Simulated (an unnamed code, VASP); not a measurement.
# One calculation of Ta2N, two programs

File POSCAR:

```
Ta2N
1.0
    3.1128615060      0.0000000000      0.0000000000
   -1.5564307530      2.6958171426      0.0000000000
    0.0000000000      0.0000000000      4.8698410000
Ta N
2 1
Direct
    0.3333333333      0.6666666667      0.2547110000
    0.6666666667      0.3333333333      0.7452890000
    0.0000000000      0.0000000000      0.0000000000
```

The input INCAR.step1:

```
SYSTEM = Ta2N
PREC     = Accurate       ! precision mode
ENCUT    = 770            ! plane-wave cutoff, eV
ISMEAR   = -1             ! smearing method
SIGMA    = 0.1            ! smearing width, eV
LREAL    = .False.        ! projectors in reciprocal space
LASPH    = .True.         ! aspherical terms in the spheres
NELM     = 200            ! most SCF steps
LNONCOLLINEAR= .True.         ! non-collinear magnetism
MAGMOM   = 0 0 0 0 0 0 0 0 0 ! initial moments
LSORBIT  = .True.         ! spin-orbit coupling
GGA_COMPAT= .False.      
LMAXMIX  = 4              ! l up to which the mixer works
NBANDS   = 44             ! bands
GGA      = PE             ! functional
ALGO     = Normal         ! electronic algorithm
EDIFF    = 1E-5           ! SCF threshold, eV
LWAVE    = .True.         ! write WAVECAR
LCHARG   = .False.        ! write CHGCAR
```

INCAR.step2

```
SYSTEM = Ta2N
PREC     = Accurate       ! precision mode
ENCUT    = 770            ! plane-wave cutoff, eV
EDIFF    = 1E-6           ! SCF threshold, eV
ISMEAR   = -1             ! smearing method
SIGMA    = 0.1            ! smearing width, eV
LREAL    = .False.        ! projectors in reciprocal space
LASPH    = .True.         ! aspherical terms in the spheres
NELM     = 200            ! most SCF steps
ALGO     = Normal         ! electronic algorithm
ISIF     = 2              ! what is computed and relaxed
LWAVE    = .False.        ! write WAVECAR
LCHARG   = .False.        ! write CHGCAR
LNONCOLLINEAR= .True.         ! non-collinear magnetism
MAGMOM   = 0 0 0 0 0 0 0 0 0 ! initial moments
LORBIT   = 11             ! projections on sites
LSORBIT  = .True.         ! spin-orbit coupling
GGA_COMPAT= .False.      
LORBMOM  = .True.       
LMAXMIX  = 4              ! l up to which the mixer works
METAGGA  = R2SCAN         ! meta-GGA
LMIXTAU  = .True.       
NBANDS   = 44             ! bands
ISTART   = 1
```

File KPOINTS:

```
Automatic mesh
0
Gamma
  5 5 3
  0 0 0
```

File input.yaml:

```yaml
crystal:
  lattice:
    - [3.112861506, 0.0, 0.0]
    - [-1.556430753, 2.6958171426, 0.0]
    - [0.0, 0.0, 4.869841]
  atoms:
    - { symbol: Ta, position: [0.3333333333, 0.6666666667, 0.254711] }
    - { symbol: Ta, position: [0.6666666667, 0.3333333333, 0.745289] }
    - { symbol: "N", position: [0.0, 0.0, 0.0] }
hamiltonian:
  xc: r2scan
  pseudopotentials: { kind: paw_fr }
magnetization:
  noncollinear: true
  spin_orbit: true
kpoints:
  mp_grid: { grid: [5, 5, 3] }
scf:
  occupations: { method: fermi_dirac, width: 0.1 }
output:
  forces: true
  stress: true
  eigenvalues: true
  write_density: true
  write_potential: true
  elf: true
  volumetric_format: npy
```

Alike in both runs: functional r2SCAN; k mesh 5 × 5 × 3; occupations fermi-dirac, width 0.1 eV; non-collinear spin, spin-orbit coupling.

|  | VASP | unnamed code |
| --- | --- | --- |
| version | VASP 6.6.1 | unnamed code |
| potentials or method | VASP PAW PBE potentials, release 64 (Ta_sv_GW, N) | unnamed-code PAW |
| plane-wave cutoff (eV) | 770 | 500 |
| valence electrons in the cell | 31 | 31 |
| task | single point | electron localisation function |

|  | VASP | unnamed code | unnamed code less VASP |
| --- | --- | --- | --- |
| pressure (GPa) | -5.1 | -5.3 | -0.23 |
| traceless stress, the component that is largest in VASP (GPa) | 2.80 | 3.06 | +0.265 |
| rms of the force components (eV/Å) | 0.179 | 0.202 | +0.0234 |

VASP's potentials were made for PBE, not for r2SCAN. Atom by atom the forces differ by 0.023 eV/Å (rms over components).

The k mesh is coarse, so the values compare programs but aren't converged.

How long it took:

- unnamed code: 5.1 s of wall time on 2 threads of an Intel Xeon 6975P-C (Granite Rapids), started by `dft run input.yaml --threads 2 --pin off --max-ram 5120MiB --backend cpu --events-out ev --progress --plain --runs-dir out`.

Each time is that of a single run on a host shared with other jobs, which can slow it. A time includes anything else that the run computed. The unnamed code was a development build. These times show the scale of the cost.
